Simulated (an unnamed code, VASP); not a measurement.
# ZnHgO2 in VASP and in the unnamed code

Contents of POSCAR:

```
ZnHgO2
1.0
    3.3263897491      0.0000000000      0.0000000000
    0.0000000000      3.3263897491      0.0000000000
    0.0000000000      0.0000000000      5.1930705976
Zn O Hg
1 2 1
Direct
    0.0000000000      0.0000000000      0.0000000000
    0.0000000000      0.5000000000      0.2034319239
    0.5000000000      0.0000000000      0.7965680761
    0.5000000000      0.5000000000      0.5000000000
```

INCAR.step1

```
SYSTEM = ZnHgO2
PREC = Accurate
ENCUT = 520
EDIFF = 1E-5
ISMEAR = -1
SIGMA = 0.02
LREAL = .FALSE.
LASPH = .TRUE.
NELM = 100
ALGO = Normal
ISIF = 2
LWAVE = .TRUE.
LCHARG = .FALSE.
NBANDS = 26
GGA = PE
KPAR = 4
```

INCAR.step2

```
SYSTEM = ZnHgO2
PREC = Accurate
ENCUT = 520
EDIFF = 1E-7
ISMEAR = -1
SIGMA = 0.02
LREAL = .FALSE.
LASPH = .TRUE.
NELM = 100
ALGO = Normal
ISIF = 2
LWAVE = .FALSE.
LCHARG = .FALSE.
GGA = PE
LHFCALC = .TRUE.
HFSCREEN = 0.2079
PRECFOCK = Normal
NBANDS = 26
ISTART = 1
KPAR = 4
```

Contents of KPOINTS:

```
regular mesh
0
G
  6 6 4
  0 0 0
```

Input for the unnamed code:

```yaml
crystal:
  lattice:
    - [3.3263897491, 0.0, 0.0]
    - [0.0, 3.3263897491, 0.0]
    - [0.0, 0.0, 5.1930705976]
  atoms:
    - { symbol: Zn, position: [0.0, 0.0, 0.0] }
    - { symbol: O, position: [0.0, 0.5, 0.2034319239] }
    - { symbol: Hg, position: [0.5, 0.5, 0.5] }
    - { symbol: O, position: [0.5, 0.0, 0.7965680761] }
kpoints:
  mp_grid: { grid: [6, 6, 4] }
  band_path:
    path:
      - [0.0, 0.0, 0.0]
      - [0.0, 0.5, 0.0]
      - [0.5, 0.5, 0.0]
      - [0.0, 0.0, 0.5]
      - [0.0, 0.5, 0.5]
      - [0.5, 0.5, 0.5]
      - [0.0, 0.0, 0.1]
    npoints: 1
hamiltonian:
  xc: hse06
scf:
  occupations: { method: fermi_dirac, width: 0.02 }
  n_extra_bands: 5
output:
  forces: true
  stress: true
  eigenvalues: true
```

Alike in both runs: task single point; functional HSE06; k mesh 6 × 6 × 4; occupations fermi-dirac, width 0.02 eV; no spin polarisation.

```csv
,VASP,unnamed code
version,VASP 6.6.1,unnamed code
potentials or method,"VASP PAW PBE potentials, release 64 (Zn, O, Hg)","plane waves, PAW"
plane-wave cutoff (eV),520,420
valence electrons in the cell,36,44
```

```tsv
	VASP	unnamed code	unnamed code less VASP
pressure (GPa)	1.6	0.4	-1.20
rms of the force components (eV/Å)	0.143	0.155	+0.0117
```

The functional is the same, so the differences come from potentials, cutoffs and numerics. VASP's potentials hold 36 valence electrons a cell and the unnamed code's 44, so a difference there can come from the potentials and not from the codes. The unnamed code's warnings: stress exchange threshold loose, stress scf threshold loose.

Neither program's run includes spin-orbit coupling.

Run times:

- unnamed code: 120 s of wall time on 2 threads (processor not recorded), started by `dft run input.yaml --threads 2 --pin off --max-ram 2211MiB --backend cpu --events-out ev --progress --plain --runs-dir out`.

Each run was timed once on a shared host, so it is rough. A run may also have computed things that aren't shown. The unnamed code was a development build. These times show the scale of the cost.
